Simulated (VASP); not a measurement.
# B32HN32 (a cell with a defect) in VASP: relaxation of the atoms with PBEsol

Aim: the relaxation of the atoms of B32HN32 (a cell with a defect) with PBEsol.

Program: VASP 6.6.1. These are calculated values, not measurements. Logs are shortened: lines on timing, memory, paths and dates and some standing lists are left out, and cuts for length are marked.

### 1 The cell of the first run

The cell holds a defect, 65 atoms: a = 7.212 Å, b = 7.212 Å, c = 7.212 Å, α = 90.00°, β = 90.00°, γ = 90.00°.

### 2 Relaxation of the atoms, PBEsol

The input, INCAR:

```
ALGO = Normal
EDIFF = 1E-7
EDIFFG = -0.03
ENCUT = 520
GGA = PS
IBRION = 2
ISIF = 2
ISMEAR = -1
ISYM = 0
LASPH = True
LCHARG = False
LREAL = Auto
LWAVE = False
NCORE = 4
NELECT = 258.0
NELM = 100
NSW = 100
PREC = Accurate
SIGMA = 0.05
```

The input, KPOINTS:

```
Automatic mesh
0
Gamma
  1 1 1
  0.25 0.25 0.25
```

The input, POSCAR:

```
B32HN32
1.0
    7.2115910000      0.0000000000      0.0000000000
    0.0000000000      7.2115910000      0.0000000000
    0.0000000000      0.0000000000      7.2115910000
B N H
32 32 1
Direct
    0.0006760000      0.9993000000      0.0023350000
    0.9998290000      0.9962880000      0.4993910000
    0.0057030000      0.4991620000      0.9989730000
    0.0024270000      0.5029610000      0.4987370000
    0.5012570000      0.9979840000      0.9997260000
    0.4998590000      0.0030490000      0.5008230000
    0.4964590000      0.5023580000      0.9963720000
    0.5023430000      0.5012660000      0.5007440000
    0.2503060000      0.2470170000      0.9998680000
    0.2460920000      0.2488710000      0.4997880000
    0.2503970000      0.7489460000      0.9997530000
    0.2484900000      0.7491430000      0.4998680000
    0.7482930000      0.2481420000      0.0013530000
    0.7460740000      0.2509230000      0.4948700000
    0.7438770000      0.7458140000      0.0014130000
    0.7452060000      0.7473040000      0.4986980000
    0.2536460000      0.0000890000      0.2511120000
    0.2500720000      0.0008150000      0.7491480000
    0.2481090000      0.4976470000      0.2481110000
    0.2495040000      0.4940780000      0.7526750000
    0.7551930000      0.9973960000      0.2459200000
    0.7510670000      0.0069820000      0.7457940000
    0.7485140000      0.5001970000      0.2562830000
    0.7501550000      0.4972150000      0.7468960000
    0.0024750000      0.2495940000      0.2547890000
    0.0008020000      0.2473170000      0.7483580000
    0.0004000000      0.7482620000      0.2528390000
    0.9993390000      0.7505260000      0.7491350000
    0.5034570000      0.2461390000      0.2515040000
    0.4966020000      0.2516080000      0.7530760000
    0.4975910000      0.7454400000      0.2548010000
    0.5034750000      0.7488370000      0.7515770000
    0.1245350000      0.1218800000      0.1230920000
    0.1219920000      0.1271600000      0.6192180000
    0.1191750000      0.6268230000      0.1263940000
    0.1279410000      0.6275410000      0.6278360000
    0.6286670000      0.1204440000      0.1296710000
    0.6254360000      0.1263310000      0.6244420000
    0.6272780000      0.6229590000      0.1196170000
    0.6226810000      0.6244300000      0.6245800000
    0.3738260000      0.3723800000      0.1283590000
    0.3739480000      0.3743610000      0.6255020000
    0.3759590000      0.8736180000      0.1248400000
    0.3740310000      0.8756730000      0.6218710000
    0.8731160000      0.3723940000      0.1218960000
    0.8754760000      0.3720990000      0.6268440000
    0.8748100000      0.8730630000      0.1240830000
    0.8722260000      0.8800480000      0.6234560000
    0.3790560000      0.1292430000      0.3770930000
    0.3747000000      0.1311760000      0.8775770000
    0.3768410000      0.6221660000      0.3807520000
    0.3692890000      0.6233930000      0.8741310000
    0.8726260000      0.1281080000      0.3760660000
    0.8718330000      0.1232720000      0.8751300000
    0.8724290000      0.6252610000      0.3739330000
    0.8746750000      0.6261950000      0.8719980000
    0.1269470000      0.3761350000      0.3757440000
    0.1252640000      0.3749640000      0.8760940000
    0.1256730000      0.8697550000      0.3680980000
    0.1224570000      0.8780150000      0.8725650000
    0.6233940000      0.3783230000      0.3761200000
    0.6293880000      0.3757970000      0.8736570000
    0.6267920000      0.8795960000      0.3714940000
    0.6237480000      0.8726150000      0.8748430000
    0.3752160000      0.3745400000      0.3770480000
```

Potentials or basis: VASP PAW PBE potentials, release 64 (B, N, H).

The run is started by

```
cat potpaw_PBE.64/B/POTCAR potpaw_PBE.64/N/POTCAR potpaw_PBE.64/H/POTCAR > POTCAR
mpirun -np 4 vasp_std > vasp.out
```

OUTCAR:

```text
EDIFF = 1E-7
   EDIFFG = -0.03
   ENCUT = 520
   GGA = PS
   IBRION = 2
   ISIF = 2
   ISMEAR = -1
   ISYM = 0
   LASPH = True
   LREAL = Auto
   NELECT = 258.0
   NELM = 100
   NSW = 100
   PREC = Accurate

 ion  position               nearest neighbor table
   1  0.001  0.999  0.002-  33 1.53  60 1.55  47 1.56  54 1.58
   2  1.000  0.996  0.499-  48 1.53  34 1.55  53 1.59  59 1.60
   3  0.006  0.499  0.999-  58 1.53  35 1.54  45 1.59  56 1.60
   4  0.002  0.503  0.499-  57 1.56  55 1.57  36 1.58  46 1.61
   5  0.501  0.998  1.000-  64 1.55  43 1.56  37 1.58  50 1.59
   6  0.500  0.003  0.501-  49 1.54  38 1.55  44 1.56  63 1.58
[... 56 lines left out ...]
  63  0.627  0.880  0.371-  21 1.55  16 1.58   6 1.58  31 1.59
  64  0.624  0.873  0.875-  32 1.53   5 1.55  15 1.56  22 1.63
  65  0.375  0.375  0.377-

IMPORTANT INFORMATION: All symmetrisations will be switched off!
NOSYMM: (Re-)initialisation of all symmetry stuff for point group C_1.

----------------------------------------------------------------------------------------

                                     Primitive cell

  volume of cell :     375.0535

  direct lattice vectors                    reciprocal lattice vectors
     7.211591000  0.000000000  0.000000000     0.138665656  0.000000000  0.000000000
     0.000000000  7.211591000  0.000000000     0.000000000  0.138665656  0.000000000
     0.000000000  0.000000000  7.211591000     0.000000000  0.000000000  0.138665656

  length of vectors
     7.211591000  7.211591000  7.211591000     0.138665656  0.138665656  0.138665656

  position of ions in fractional coordinates (direct lattice)
     0.000676000  0.999300000  0.002335000
     0.999829000  0.996288000  0.499391000
     0.005703000  0.499162000  0.998973000
     0.002427000  0.502961000  0.498737000
     0.501257000  0.997984000  0.999726000
     0.499859000  0.003049000  0.500823000
[... 57 lines left out ...]
     0.623748000  0.872615000  0.874843000
     0.375216000  0.374540000  0.377048000

  ion indices of the primitive-cell ions
   primitive index   ion index
                 1           1
                 2           2
                 3           3
                 4           4
                 5           5
                 6           6
[... 57 lines left out ...]
                64          64
                65          65

----------------------------------------------------------------------------------------

 KPOINTS: Automatic mesh

Automatic generation of k-mesh.
 Grid dimensions read from file:
 generate k-points for:    1    1    1

 Generating k-lattice:

  Cartesian coordinates                     Fractional coordinates (reciprocal lattice)
     0.138665656  0.000000000  0.000000000     1.000000000  0.000000000  0.000000000
     0.000000000  0.138665656  0.000000000     0.000000000  1.000000000  0.000000000
     0.000000000  0.000000000  0.138665656     0.000000000  0.000000000  1.000000000

  Length of vectors
     0.138665656  0.138665656  0.138665656

  Shift w.r.t. Gamma in fractional coordinates (k-lattice)
     0.250000000  0.250000000  0.250000000

 Subroutine IBZKPT returns following result:
 ===========================================

 Found      4 irreducible k-points:

 Following reciprocal coordinates:
            Coordinates               Weight
  0.250000  0.250000  0.250000      2.000000
 -0.250000  0.250000  0.250000      2.000000
 -0.250000 -0.250000  0.250000      2.000000
  0.250000 -0.250000  0.250000      2.000000
   k-points           NKPTS =      4   k-points in BZ     NKDIM =      4   number of bands    NBANDS=    162
   number of dos      NEDOS =    301   number of ions     NIONS =     65
   total plane-waves  NPLWV = 157464
[... 22 lines left out ...]
   ISYM   =      0    0-nonsym 1-usesym 2-fastsym
   POTIM  = 0.5000    time-step for ionic-motion
   TEBEG  =    0.0;   TEEND  =   0.0 temperature during run
   PSTRESS=    0.0 pullay stress
   NELECT =     258.0000    total number of electrons
   NUPDOWN=      -1.0000    fix difference up-down
   EMIN   =  10.00;   EMAX   =-10.00  energy-range for DOS
   EFERMI =   0.00;   METHOD = LEGACY
   ISMEAR =    -1;   SIGMA  =   0.05  broadening in eV -4-tet -1-fermi 0-gaus
   EFERMI_NEDOS =   21; number of points for ismear=-14 and -15
   IALGO  =     38    algorithm
   IMIX   =      4    mixing-type and parameters
     AMIX     =   0.40;   BMIX     =  1.00
     AMIX_MAG =   1.60;   BMIX_MAG =  1.00
  volume/ion in A,a.u.               =       5.77        38.94
  Fermi-wavevector in a.u.,A,eV,Ry     =   1.445163  2.730963 28.415733  2.088497
  Thomas-Fermi vector in A             =   2.563376
   LORBIT       =      0    0 simple, 1 ext, 2 COOP (PROOUT), +10 PAW based schemes
   GGA     = PS    functional components
   LHFCALC =     F    Hartree Fock is set to
   AEXX    =    0.0000 exact exchange contribution
   IVDW    =     0    specifies the selected vdW correction
   LEPSILON=     F    determine dielectric tensor
   LRPA    =     F    only Hartree local field effects (RPA)
 conjugate gradient relaxation of ions
 non-spin polarized calculation
  energy-cutoff  :      520.00
  volume of cell :      375.05
 maximum number of plane-waves:     10107
 NGX is ok and might be reduce to    54

--------------------------------------- Ionic step        1  -------------------------------------------

 number of electron     258.0000017 magnetization

 Free energy of the ion-electron system (eV)
  ---------------------------------------------------
  ext. energy  EPLUGINS =         0.00000000
  ---------------------------------------------------
  free energy    TOTEN  =      -572.65091140 eV

  energy without entropy =     -572.65090949  energy(sigma->0) =     -572.65091045

------------------------ aborting loop because EDIFF is reached ----------------------------------------

  FORCE on cell =-STRESS in cart. coord.  units (eV):
  Direction    XX          YY          ZZ          XY          YZ          ZX
  --------------------------------------------------------------------------------------
  -------------------------------------------------------------------------------------
  Total       23.1003938     23.5380817     24.1439919      0.1783589      0.3600181     -1.0520116
  in kB       98.6817179    100.5514609    103.1398259      0.7619248      1.5379482     -4.4940496
  external PRESSURE =     100.7910016 kB  Pullay stress =       0.0000000 kB
[... 86 lines left out ...]
--------------------------------------- Ionic step        2  -------------------------------------------

 number of electron     258.0000027 magnetization

 E-fermi :   9.6996     XC(G=0): -13.0994

 val. band max:        8.4851692875   @ k =  -0.2500  -0.2500   0.2500
 cond. band min:      12.9488591297   @ k =  -0.2500   0.2500   0.2500
 fundamental gap:      4.4636898422
 Fermi energy:         9.6996331125

 k-point     1 :       0.2500    0.2500    0.2500
  band No.  band energies     occupation
      1     -12.5817      2.00000
      2     -11.6431      2.00000
      3     -11.6006      2.00000
      4     -11.5526      2.00000
      5     -10.7069      2.00000
      6     -10.6511      2.00000
[... 565 lines left out ...]
    140      15.5808      0.00000
    141      15.6108      0.00000
 [bands above 141 left out]

------------------------ aborting loop because EDIFF is reached ----------------------------------------

  FORCE on cell =-STRESS in cart. coord.  units (eV):
  Direction    XX          YY          ZZ          XY          YZ          ZX
  --------------------------------------------------------------------------------------
  -------------------------------------------------------------------------------------
  Total       27.2983450     26.9571167     27.6870148     -0.2376763     -0.0916593      0.5741779
  in kB      116.6147905    115.1571100    118.2751347     -1.0153205     -0.3915560      2.4528092
  external PRESSURE =     116.6823451 kB  Pullay stress =       0.0000000 kB
[... 179 lines left out ...]
  FREE ENERGIE OF THE ION-ELECTRON SYSTEM (eV)
  ---------------------------------------------------
  free  energy   TOTEN  =      -574.8873280676 eV

  energy  without entropy=     -574.8873280675  energy(sigma->0) =     -574.88732807

[... ionic steps 4 to 9 ...]

--------------------------------------- Ionic step       10  -------------------------------------------

 number of electron     258.0000098 magnetization

------------------------ aborting loop because EDIFF is reached ----------------------------------------
[... 193 lines left out ...]
--------------------------------------- Ionic step       12  -------------------------------------------

 number of electron     258.0000098 magnetization

 Free energy of the ion-electron system (eV)
  ---------------------------------------------------
  ext. energy  EPLUGINS =         0.00000000
  ---------------------------------------------------
  free energy    TOTEN  =      -575.16966948 eV

  energy without entropy =     -575.16966948  energy(sigma->0) =     -575.16966948

 E-fermi :  10.9338     XC(G=0): -13.1017

 val. band max:        9.7466893396   @ k =  -0.2500  -0.2500   0.2500
 cond. band min:      12.9587610222   @ k =  -0.2500  -0.2500   0.2500
 fundamental gap:      3.2120716826
 Fermi energy:        10.9337608853

 k-point     1 :       0.2500    0.2500    0.2500
  band No.  band energies     occupation
      1     -12.5258      2.00000
      2     -11.5297      2.00000
      3     -11.5265      2.00000
      4     -11.5231      2.00000
      5     -10.5846      2.00000
      6     -10.5794      2.00000
[... 565 lines left out ...]
    140      15.7026      0.00000
    141      15.7068      0.00000
 [bands above 141 left out]

------------------------ aborting loop because EDIFF is reached ----------------------------------------

  FORCE on cell =-STRESS in cart. coord.  units (eV):
  Direction    XX          YY          ZZ          XY          YZ          ZX
  --------------------------------------------------------------------------------------
  -------------------------------------------------------------------------------------
  Total       22.3687140     22.3641473     22.3739090     -0.1124341      0.1097895     -0.0478466
  in kB       95.5560820     95.5365737     95.5782743     -0.4803032      0.4690055     -0.2043942
  external PRESSURE =      95.5569767 kB  Pullay stress =       0.0000000 kB
[... 80 lines left out ...]
  FREE ENERGIE OF THE ION-ELECTRON SYSTEM (eV)
  ---------------------------------------------------
  free  energy   TOTEN  =      -575.1696694785 eV

  energy  without entropy=     -575.1696694784  energy(sigma->0) =     -575.16966948

 reached required accuracy - stopping structural energy minimisation
```

It took 26 min on 4 MPI ranks of Oxide Virtual Turin-like, shared host; peak memory 0.22 GiB.

Results:

* Free energy: -575.1697 eV
* Energy gained by relaxing: 38.8 meV/atom
* Ionic steps: 12
* Largest force after relaxing: 0.024 eV/Å

Forces on the atoms (eV/Å):
```
B    0.002  0.011  0.014
B   -0.015 -0.012  0.014
B   -0.011  0.002  0.003
B   -0.009 -0.004 -0.009
B    0.003  0.001 -0.005
B   -0.006 -0.001  0.003
B    0.004 -0.005 -0.008
B    0.001 -0.004 -0.012
B    0.010  0.005 -0.005
B    0.007  0.000 -0.013
B    0.005  0.016 -0.004
B    0.005  0.007  0.002
B    0.007  0.005 -0.003
B   -0.005  0.003 -0.007
B   -0.015 -0.008  0.010
B    0.006  0.004  0.009
B    0.013 -0.008 -0.002
B    0.008 -0.010  0.002
B   -0.001 -0.002 -0.006
B    0.018 -0.007  0.001
B   -0.001 -0.008 -0.002
B   -0.003  0.007 -0.015
B    0.002  0.005  0.001
B    0.003 -0.003  0.006
B   -0.013  0.012  0.004
B   -0.011 -0.003  0.002
B   -0.009  0.006  0.006
B    0.001 -0.005 -0.008
B   -0.006  0.006 -0.005
B   -0.002 -0.003  0.012
B   -0.005  0.007  0.001
B    0.013  0.008  0.001
N   -0.006  0.004  0.003
N   -0.001  0.005 -0.011
N    0.000  0.000  0.000
N    0.004 -0.005  0.000
N    0.000 -0.002  0.010
N    0.000 -0.007 -0.005
N   -0.003 -0.005  0.001
N   -0.006 -0.011  0.004
N   -0.009  0.005 -0.010
N   -0.006 -0.001  0.001
N    0.000  0.001  0.007
N   -0.006  0.001 -0.006
N    0.009 -0.007  0.004
N    0.010 -0.004  0.008
N    0.007  0.003  0.002
N    0.007  0.002  0.008
N    0.006 -0.001  0.005
N   -0.004  0.004  0.003
N   -0.001  0.001  0.003
N   -0.005 -0.006 -0.002
N    0.002  0.007  0.003
N    0.003 -0.003  0.005
N    0.004 -0.009  0.006
N    0.013  0.007 -0.006
N   -0.009  0.002 -0.002
N   -0.001  0.002 -0.003
N    0.006  0.004  0.002
N   -0.002 -0.004 -0.002
N    0.003 -0.003  0.008
N    0.004  0.005 -0.010
N   -0.006 -0.005  0.000
N    0.001 -0.002  0.003
H   -0.011  0.000 -0.014
```

The path:
```tsv
step	energy change (eV)	largest force (eV/Å)	pressure (GPa)
1	0.0000	3.7086	10.08
2	0.2616	4.0743	11.67
3	-2.2364	0.9950	9.66
4	-2.4063	0.8283	9.66
5	-2.4761	0.4625	9.61
6	-2.4970	0.3283	9.56
7	-2.5077	0.1670	9.57
8	-2.5153	0.1232	9.55
9	-2.5156	0.0965	9.56
10	-2.5181	0.0612	9.55
11	-2.5181	0.0581	9.55
12	-2.5188	0.0237	9.56
```

Caveat: the cell carries a net charge on a neutralising background, which shifts energy and pressure; the cell is charged against a uniform background, so pressure and absolute levels hang on convention; the PAW data sets were made with another functional, which shifts forces and pressure a little.
